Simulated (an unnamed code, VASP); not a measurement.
**Sr: VASP beside the unnamed code**

```xyz
1
Lattice="-2.1914 2.1914 2.1914 2.1914 -2.1914 2.1914 2.1914 2.1914 -2.1914" Properties=species:S:1:pos:R:3 pbc="T T T"
Sr    0.0000    0.0000    0.0000
```

Alike in both runs: task single point; functional LDA; k mesh 11 × 11 × 11; occupations fermi-dirac, width 0.1 eV; no spin polarisation.

|  | VASP | unnamed code |
| --- | --- | --- |
| version | VASP 6.6.1 | unnamed code |
| potentials or method | VASP PAW LDA potentials, release 64 (Sr_sv), cutoff 520 eV | plane waves (420 eV) with PAW, scalar-relativistic |
| valence electrons in the cell | 10 | 10 |

|  | VASP | unnamed code | unnamed code less VASP |
| --- | --- | --- | --- |
| pressure (GPa) | 2.2 | 2.2 | -0.01 |

LDA's correlation is that of Perdew and Zunger in VASP and of Perdew and Wang (1992) in the unnamed code.
